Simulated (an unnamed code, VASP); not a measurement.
# One calculation of Si2Ni, two programs

The input INCAR:

```
SYSTEM = Si2Ni
ALGO = Normal
EDIFF = 1E-7
ENCUT = 520
GGA = PE
ISIF = 2
ISMEAR = 0
LASPH = .True.
LCHARG = .False.
LREAL = .False.
LWAVE = .False.
NBANDS = 16
NELM = 80
PREC = Accurate
SIGMA = 0.15
```

KPOINTS

```
k-points
0
Gamma
  16 16 16
  0 0 0
```

The input POSCAR:

```
Si2Ni
1.0
    0.0000000000      2.9020687867      2.9020687867
    2.7234129004      0.1786558863      2.7234129004
    2.7234129004      2.7234129004      0.1786558863
Si Ni
2 1
Direct
    0.2500000000      0.2500000000      0.2500000000
    0.7500000000      0.7500000000      0.7500000000
    0.0000000000      0.0000000000      0.0000000000
```

Input for the unnamed code:

```yaml
crystal:
  lattice:
    - [0.0, 2.9020687867, 2.9020687867]
    - [2.7234129004, 0.1786558863, 2.7234129004]
    - [2.7234129004, 2.7234129004, 0.1786558863]
  atoms:
    - { symbol: Si, position: [0.25, 0.25, 0.25] }
    - { symbol: Si, position: [0.75, 0.75, 0.75] }
    - { symbol: Ni, position: [0.0, 0.0, 0.0] }
basis:
  ecutwfc: 420
kpoints:
  mp_grid: { grid: [16, 16, 16] }
hamiltonian:
  xc: pbe
scf:
  occupations: { method: gaussian, width: 0.15 }
output:
  forces: true
  stress: true
  eigenvalues: true
```

Change from the starting cell: strain +0.1312 x Voigt [0, 0, 0, 1, 0, 0], atoms carried along.

Alike in both runs: task single point; functional PBE; k mesh 16 × 16 × 16; occupations gaussian, width 0.15 eV; no spin polarisation.

```csv
,VASP,unnamed code
version,VASP 6.6.1,unnamed code
potentials or method,"VASP PAW PBE potentials, release 64 (Si, Ni)","scalar-relativistic, plane waves, PAW"
plane-wave cutoff (eV),520,420
valence electrons in the cell,18,26
```

|  | VASP | unnamed code | unnamed code less VASP |
| --- | --- | --- | --- |
| gap on the k mesh at the Fermi level (eV) | none | none | - |
| pressure (GPa) | 2.9 | 2.9 | +0.01 |
| traceless stress, the component that is largest in VASP (GPa) | -13.98 | -14.02 | -0.036 |
| rms of the force components (eV/Å) | 0.482 | 0.482 | -0.0001 |

Atom by atom the forces differ by 0.000 eV/Å (rms over components). A gap of «none» marks a metal or a gap that the smearing closes. With one functional, cell and mesh, what is left measures potentials, basis and numerics. VASP's potentials hold 18 valence electrons a cell and the unnamed code's 26, so a difference there can come from the potentials and not from the codes.

Run times:

|  | unnamed code | VASP |
| --- | --- | --- |
| wall time | 15 s | not given |
| run on | 1 thread | 1 core |
| processor | Intel Xeon Platinum 8488C (Sapphire Rapids) | Intel Xeon 8259CL |
| launch command | `dft run input.yaml --threads 1 --pin off --max-ram 2560MiB --backend cpu --events-out ev --progress --plain --runs-dir out` | `mpirun -np 1 vasp_std > vasp.out` |

Each time is that of a single run on a host shared with other jobs, which can slow it. A time includes anything else that the run computed. The unnamed code was a development build. These times show the scale of the cost.
